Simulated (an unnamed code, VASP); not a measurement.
# TaS2: VASP beside the unnamed code

File INCAR:

```
SYSTEM = TaS2
ALGO     = Normal         ! electronic algorithm
DIPOL    = 0.5 0.5 0.363
EDIFF    = 1E-6           ! SCF threshold, eV
ENCUT    = 400            ! plane-wave cutoff, eV
GGA      = RE             ! functional
GGA_COMPAT= .False.      
IDIPOL   = 3            
ISIF     = 2              ! what is computed and relaxed
ISMEAR   = 0              ! smearing method
IVDW     = 12             ! dispersion correction
LASPH    = .True.         ! aspherical terms in the spheres
LCHARG   = .True.         ! write CHGCAR
LDIPOL   = .True.       
LELF     = .True.         ! ELF
LREAL    = .False.        ! projectors in reciprocal space
LVACPOTAV= .True.       
LVHAR    = .True.       
LWAVE    = .False.        ! write WAVECAR
NBANDS   = 18             ! bands
NELM     = 120            ! most SCF steps
NELMDL   = -8           
PREC     = Accurate       ! precision mode
SIGMA    = 0.04           ! smearing width, eV
```

Contents of KPOINTS:

```
k-points
0
Gamma
  12 12 1
  0 0 0
```

POSCAR

```
TaS2
1.0
    3.2811215282      0.0000000000      0.0000000000
   -1.6405607641      2.8415345963      0.0000000000
    0.0000000000      0.0000000000     25.9000000000
S Ta
2 1
Direct
    0.6666666667      0.3333333333      0.3024256079
    0.6666666667      0.3333333333      0.4240676522
    0.3333333333      0.6666666667      0.3634573626
```

Input for the unnamed code:

```yaml
crystal:
  lattice:
    - [3.2811215282, 0.0, 0.0]
    - [-1.6405607641, 2.8415345963, 0.0]
    - [0.0, 0.0, 25.9]
  atoms:
    - { symbol: S, position: [0.6666666667, 0.3333333333, 0.3024256079] }
    - { symbol: Ta, position: [0.3333333333, 0.6666666667, 0.3634573626] }
    - { symbol: S, position: [0.6666666667, 0.3333333333, 0.4240676522] }
basis:
  ecutwfc: 420
kpoints:
  mp_grid: { grid: [12, 12, 1] }
hamiltonian:
  xc: revpbe
  dispersion: d3bj
  pseudopotentials: { kind: paw, paw: { folder: soft_1 } }
scf:
  occupations: { method: gaussian, width: 0.04 }
  n_extra_bands: 7
  max_iter: 160
output:
  forces: true
  eigenvalues: true
  write_density: true
  write_potential: true
  elf: true
  volumetric_format: npy
efield:
  axis: 3
  dipole_correction: true
```

Alike in both runs: task single point; functional revPBE; dispersion D3(BJ); k mesh 12 × 12 × 1; occupations gaussian, width 0.04 eV; no spin polarisation.

```csv
,VASP,unnamed code
version,VASP 6.6.1,unnamed code
potentials or method,"VASP PAW PBE potentials, release 64 (S, Ta_pv), cutoff 400 eV","scalar-relativistic, plane waves, PAW"
valence electrons in the cell,23,25
```

```tsv
	VASP	unnamed code	unnamed code less VASP
gap on the k mesh at the Fermi level (eV)	none	none	-
rms of the force components (eV/Å)	0.064	0.064	-0.0002
```

VASP's potentials were made for PBE, not for revPBE. A gap of «none» marks a metal or a gap that the smearing closes. VASP's potentials hold 23 valence electrons a cell and the unnamed code's 25, so a difference there can come from the potentials and not from the codes. The unnamed code's warnings: xc potential rough in thin density.

Neither program's run includes spin-orbit coupling.

Time and hardware:

- unnamed code: 3.8 s of wall time on 2 threads of an Intel Xeon 6975P-C (Granite Rapids), started by `dft run input.yaml --threads 2 --pin off --max-ram 5120MiB --backend cpu --events-out ev --progress --plain --runs-dir out`.

Each time is that of a single run on a host shared with other jobs, which can slow it. A time includes anything else that the run computed. The unnamed code was a development build. These times show the scale of the cost.
